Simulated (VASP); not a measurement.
# Pb (Im-3m) in VASP: relaxation of cell and atoms with PBEsol

Aim: the relaxation of cell and atoms of Pb with PBEsol.

Everything below comes from runs of VASP 6.6.1. Logs are shortened: lines on timing, memory, paths and dates and some standing lists are left out, and cuts for length are marked.

### 1 The cell of the first run

The structure is cubic, space group Im-3m (No. 229). The conventional cell has a = 3.920 Å, b = 3.920 Å, c = 3.920 Å, α = 90.00°, β = 90.00°, γ = 90.00°. Within 4.5 Å of Pb (site symmetry m-3m) lie 14 Pb at 3.40 to 3.92 Å.

This isn't the form of Pb at room conditions, which is fcc.

### 2 Relaxation of cell and atoms, PBEsol

INCAR reads:

```
ALGO = Normal ; EDIFF = 1E-6
EDIFFG = -0.01 ; ENCUT = 600
GGA = PS ; IBRION = 2
ISIF = 3 ; ISMEAR = 0
LASPH = T ; LCHARG = F
LREAL = F ; LWAVE = F
NELM = 60 ; NSW = 80
PREC = Accurate ; SIGMA = 0.1
```

KPOINTS reads:

```
k-points
0
Gamma
  16 16 16
```

POSCAR reads:

```
Pb
1.0
   -1.9601691733      1.9601691733      1.9601691733
    1.9601691733     -1.9601691733      1.9601691733
    1.9601691733      1.9601691733     -1.9601691733
Pb
1
Direct
    0.0000000000      0.0000000000      0.0000000000
```

Potentials or basis: VASP PAW PBE potentials, release 64 (Pb_d).

On the command line:

```console
$ cat potpaw_PBE.64/Pb_d/POTCAR > POTCAR
$ mpirun -np 1 vasp_std > vasp.out
```

OUTCAR:

```text
EDIFF = 1E-6
   EDIFFG = -0.01
   ENCUT = 600
   GGA = PS
   IBRION = 2
   ISIF = 3
   ISMEAR = 0
   LASPH = T
   LREAL = F
   NELM = 60
   NSW = 80
   PREC = Accurate

 ion  position               nearest neighbor table
   1  0.000  0.000  0.000-

  LATTYP: Found a body centered cubic cell.
 ALAT       =     3.9203383466

  Lattice vectors:

 A1 = (  -1.9601691733,   1.9601691733,   1.9601691733)
 A2 = (   1.9601691733,  -1.9601691733,   1.9601691733)
 A3 = (   1.9601691733,   1.9601691733,  -1.9601691733)

Analysis of symmetry for initial positions (statically):
=====================================================================
 Subroutine PRICEL returns:
 Original cell was already a primitive cell.

 Routine SETGRP: Setting up the symmetry group for a
 body centered cubic supercell.

 Subroutine GETGRP returns: Found 48 space group operations
 (whereof 48 operations were pure point group operations)
 out of a pool of 48 trial point group operations.

The static configuration has the point symmetry O_h .

Analysis of symmetry for dynamics (positions and initial velocities):
=====================================================================
 Subroutine PRICEL returns:
 Original cell was already a primitive cell.

 Routine SETGRP: Setting up the symmetry group for a
 body centered cubic supercell.

 Subroutine GETGRP returns: Found 48 space group operations
 (whereof 48 operations were pure point group operations)
 out of a pool of 48 trial point group operations.

The dynamic configuration has the point symmetry O_h .

 Subroutine INISYM returns: Found 48 space group operations
 (whereof 48 operations are pure point group operations),
 and found     1 'primitive' translations

----------------------------------------------------------------------------------------

                                     Primitive cell

  volume of cell :      30.1259

  direct lattice vectors                    reciprocal lattice vectors
    -1.960169173  1.960169173  1.960169173     0.000000000  0.255080024  0.255080024
     1.960169173 -1.960169173  1.960169173     0.255080024  0.000000000  0.255080024
     1.960169173  1.960169173 -1.960169173     0.255080024  0.255080024  0.000000000

  length of vectors
     3.395112600  3.395112600  3.395112600     0.360737630  0.360737630  0.360737630

  position of ions in fractional coordinates (direct lattice)
     0.000000000  0.000000000  0.000000000

  ion indices of the primitive-cell ions
   primitive index   ion index
                 1           1

----------------------------------------------------------------------------------------

 KPOINTS: k-points

Automatic generation of k-mesh.
 Grid dimensions read from file:
 generate k-points for:   16   16   16

 Generating k-lattice:

  Cartesian coordinates                     Fractional coordinates (reciprocal lattice)
     0.000000000  0.015942502  0.015942502     0.062500000  0.000000000  0.000000000
     0.015942502  0.000000000  0.015942502     0.000000000  0.062500000  0.000000000
     0.015942502  0.015942502  0.000000000     0.000000000  0.000000000  0.062500000

  Length of vectors
     0.022546102  0.022546102  0.022546102

  Shift w.r.t. Gamma in fractional coordinates (k-lattice)
     0.000000000  0.000000000  0.000000000

 Subroutine IBZKPT returns following result:
 ===========================================

 Found    145 irreducible k-points:

 Following reciprocal coordinates:
            Coordinates               Weight
  0.000000  0.000000  0.000000      1.000000
  0.062500  0.000000  0.000000     12.000000
  0.125000  0.000000  0.000000     12.000000
  0.187500  0.000000  0.000000     12.000000
  0.250000  0.000000  0.000000     12.000000
  0.312500  0.000000  0.000000     12.000000
[... 16 lines left out ...]
  0.187500  0.187500  0.000000     24.000000
  0.250000  0.187500  0.000000     48.000000
 [... further k-points ...]
   k-points           NKPTS =    145   k-points in BZ     NKDIM =    145   number of bands    NBANDS=     11
   number of dos      NEDOS =    301   number of ions     NIONS =      1
   total plane-waves  NPLWV =  21952
   dimension x,y,z NGX =    28 NGY =   28 NGZ =   28
   dimension x,y,z NGXF=    56 NGYF=   56 NGZF=   56
   ions per type =               1
   NGX,Y,Z   is equivalent  to a cutoff of  13.71, 13.71, 13.71 a.u.
   NGXF,Y,Z  is equivalent  to a cutoff of  27.42, 27.42, 27.42 a.u.
 SYSTEM =  unknown system
   PREC   = accura    normal or accurate (medium, high low for compatibility)
   ISTART =      0    job   : 0-new  1-cont  2-samecut
   ICHARG =      2    charge: 1-file 2-atom 10-const
   ISPIN  =      1    spin polarized calculation?
   LNONCOLLINEAR =      F non collinear calculations
   LSORBIT =      F    spin-orbit coupling
   LASPH  =      T    aspherical Exc in radial PAW
   ENCUT  =  600.0 eV  44.10 Ry    6.64 a.u.   6.78  6.78  6.78*2*pi/ulx,y,z
   NELM   =     60;   NELMIN=  2; NELMDL= -5     # of ELM steps
   EDIFF  = 0.1E-05   stopping-criterion for ELM
   LREAL  =      F    real-space projection
   EDIFFG = -.1E-01   stopping-criterion for IOM
   NSW    =     80    number of steps for IOM
   IBRION =      2    ionic relax: 0-MD 1-quasi-New 2-CG
   NFREE  =      1    steps in history (QN), initial steepest desc. (CG)
   ISIF   =      3    stress and relaxation
   ISYM   =      2    0-nonsym 1-usesym 2-fastsym
   POTIM  = 0.5000    time-step for ionic-motion
   TEBEG  =    0.0;   TEEND  =   0.0 temperature during run
   PSTRESS=    0.0 pullay stress
   NELECT =      14.0000    total number of electrons
   NUPDOWN=      -1.0000    fix difference up-down
   EMIN   =  10.00;   EMAX   =-10.00  energy-range for DOS
   EFERMI =   0.00;   METHOD = LEGACY
   ISMEAR =     0;   SIGMA  =   0.10  broadening in eV -4-tet -1-fermi 0-gaus
   EFERMI_NEDOS =   21; number of points for ismear=-14 and -15
   IALGO  =     38    algorithm
   IMIX   =      4    mixing-type and parameters
     AMIX     =   0.40;   BMIX     =  1.00
     AMIX_MAG =   1.60;   BMIX_MAG =  1.00
  volume/ion in A,a.u.               =      30.13       203.30
  Fermi-wavevector in a.u.,A,eV,Ry     =   1.268053  2.396272 21.877591  1.607958
  Thomas-Fermi vector in A             =   2.401168
   LORBIT       =      0    0 simple, 1 ext, 2 COOP (PROOUT), +10 PAW based schemes
   GGA     = PS    functional components
   LHFCALC =     F    Hartree Fock is set to
   AEXX    =    0.0000 exact exchange contribution
   IVDW    =     0    specifies the selected vdW correction
   LEPSILON=     F    determine dielectric tensor
   LRPA    =     F    only Hartree local field effects (RPA)
 conjugate gradient relaxation of ions
 non-spin polarized calculation
 Gauss-broadening in eV      SIGMA  =   0.10
  energy-cutoff  :      600.00
  volume of cell :       30.13
 maximum number of plane-waves:      1048
   NGX = 13   NGY = 13   NGZ = 13

--------------------------------------- Ionic step        1  -------------------------------------------

 number of electron      14.0000004 magnetization

 Free energy of the ion-electron system (eV)
  ---------------------------------------------------
  ext. energy  EPLUGINS =         0.00000000
  ---------------------------------------------------
  free energy    TOTEN  =        -3.96098708 eV

  energy without entropy =       -3.95842630  energy(sigma->0) =       -3.95970669

------------------------ aborting loop because EDIFF is reached ----------------------------------------

  FORCE on cell =-STRESS in cart. coord.  units (eV):
  Direction    XX          YY          ZZ          XY          YZ          ZX
  --------------------------------------------------------------------------------------
  -------------------------------------------------------------------------------------
  Total       -0.0717106     -0.0717106     -0.0717106     -0.0000000     -0.0000000      0.0000000
  in kB       -3.8137596     -3.8137596     -3.8137596     -0.0000000     -0.0000000      0.0000000
  external PRESSURE =      -3.8137596 kB  Pullay stress =       0.0000000 kB
[... 55 lines left out ...]
  energy  without entropy=       -3.9585944336  energy(sigma->0) =       -3.95991564

--------------------------------------- Ionic step        3  -------------------------------------------

 number of electron      14.0000003 magnetization

 Free energy of the ion-electron system (eV)
  ---------------------------------------------------
  ext. energy  EPLUGINS =         0.00000000
  ---------------------------------------------------
  free energy    TOTEN  =        -3.96126273 eV

  energy without entropy =       -3.95864028  energy(sigma->0) =       -3.95995150

 E-fermi :   7.3012     XC(G=0): -10.4134

 val. band max:        7.2638397045   @ k =   0.5000   0.5000   0.3750
 cond. band min:       7.3290080889   @ k =  -0.3125   0.5000   0.0625
 fundamental gap:      0.0651683844
 Fermi energy:         7.3011737224

 k-point     1 :       0.0000    0.0000    0.0000
  band No.  band energies     occupation
      1      -9.7959      2.00000
      2      -9.7959      2.00000
      3      -9.7959      2.00000
      4      -9.5434      2.00000
      5      -9.5434      2.00000
      6      -4.6074      2.00000
      7      15.0325      0.00000
      8      15.0325      0.00000
      9      15.0325      0.00000
     10      18.3930      0.00000
     11      18.3930      0.00000
[... 309 lines left out ...]
 k-point    24 :       0.2500    0.1875    0.0000
  band No.  band energies     occupation
      1      -9.8376      2.00000
      2      -9.7424      2.00000
      3      -9.5834      2.00000
      4      -9.5688      2.00000
      5      -9.4875      2.00000
      6      -1.7332      2.00000
      7       5.8560      2.00000
      8       8.6683      0.00000
      9      12.0264      0.00000
     10      16.9545      0.00000
     11      18.0899      0.00000

 [... further k-points ...]

------------------------ aborting loop because EDIFF is reached ----------------------------------------

  FORCE on cell =-STRESS in cart. coord.  units (eV):
  Direction    XX          YY          ZZ          XY          YZ          ZX
  --------------------------------------------------------------------------------------
  -------------------------------------------------------------------------------------
  Total       -0.0000123     -0.0000123     -0.0000123     -0.0000000      0.0000000      0.0000000
  in kB       -0.0006580     -0.0006580     -0.0006580     -0.0000000      0.0000000      0.0000000
  external PRESSURE =      -0.0006580 kB  Pullay stress =       0.0000000 kB
[... 16 lines left out ...]
  FREE ENERGIE OF THE ION-ELECTRON SYSTEM (eV)
  ---------------------------------------------------
  free  energy   TOTEN  =        -3.9612627255 eV

  energy  without entropy=       -3.9586402818  energy(sigma->0) =       -3.95995150

 reached required accuracy - stopping structural energy minimisation
```

Run time: 87 s. Hardware: 1 thread of Intel Xeon Platinum 8259CL at 2.50GHz (Skylake/Cascade Lake), shared host; peak memory 0.21 GiB.

What came out:

* Free energy: -3.9613 eV
* Relaxed volume: 29.89 Å³/atom
* Relaxed cell: a = 3.386 Å, b = 3.386 Å, c = 3.386 Å, α = 109.47°, β = 109.47°, γ = 109.47°
* Space group after relaxing (to 0.1 Å): Im-3m (No. 229)
* Energy gained by relaxing: 0.3 meV/atom
* Ionic steps: 3
* Pressure after relaxing: 0.0 GPa
* Band gap on the k mesh: zero (bands 7 and 8 overlap by 9.79 eV)

The path:
| step | energy change (eV) | largest force (eV/Å) | pressure (GPa) | volume (Å³) |
| --- | --- | --- | --- | --- |
| 1 | 0.0000 | 0.0000 | -0.38 | 30.13 |
| 2 | -0.0002 | 0.0000 | 0.12 | 29.81 |
| 3 | -0.0003 | 0.0000 | 0.00 | 29.89 |

Final structure:
```cif
data_structure
_symmetry_space_group_name_H-M 'P 1'
_symmetry_Int_Tables_number 1
_cell_length_a 3.3862
_cell_length_b 3.3862
_cell_length_c 3.3862
_cell_angle_alpha 109.471
_cell_angle_beta 109.471
_cell_angle_gamma 109.471
_cell_volume 29.89
loop_
_atom_site_label
_atom_site_type_symbol
_atom_site_fract_x
_atom_site_fract_y
_atom_site_fract_z
_atom_site_occupancy
Pb1 Pb 0.00000 0.00000 0.00000 1
```

Caveat: the PAW data sets were made with another functional, which shifts forces and pressure a little; spin-orbit coupling is left out, which moves the levels of the heavy elements.

The gap in the log of VASP goes by the Fermi energy; the results here count the filled bands.